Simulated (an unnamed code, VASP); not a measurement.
# Na in VASP and in the unnamed code

```xyz
8
Lattice="-4.3381 4.3381 4.3381 4.3381 -4.3381 4.3381 4.3381 4.3381 -4.3381" Properties=species:S:1:pos:R:3 pbc="T T T"
Na    0.8936    0.8936    0.8936
Na   -0.8936    3.4444    0.8936
Na    0.8936   -0.8936    3.4444
Na    3.4444    0.8936   -0.8936
Na    3.4444    3.4444    3.4444
Na    0.8936    5.2317   -0.8936
Na   -0.8936    0.8936    5.2317
Na    5.2317   -0.8936    0.8936
```

Alike in both runs: task relaxation of cell and atoms; functional PBE; k mesh 6 × 6 × 6; occupations gaussian, width 0.1 eV; no spin polarisation.

|  | VASP | unnamed code |
| --- | --- | --- |
| version | VASP 6.6.1 | unnamed code |
| potentials or method | VASP PAW PBE potentials, release 64 (Na_pv) | scalar-relativistic, plane waves, PAW |
| plane-wave cutoff (eV) | 600 | 420 |
| valence electrons in the cell | 56 | 72 |

|  | VASP | unnamed code | unnamed code less VASP |
| --- | --- | --- | --- |
| gap on the k mesh at the Fermi level, each at its own relaxed structure (eV) | none | none | - |
| relaxed volume (Å³/atom) | 42.72 | 42.58 | -0.143 |
| relaxed length of the cell vector where the two differ most in proportion (Å) | 7.629 | 7.620 | -0.0085 |

A gap of «none» marks a metal or a gap that the smearing closes. VASP's potentials hold 56 valence electrons a cell and the unnamed code's 72, so a difference there can come from the potentials and not from the codes.
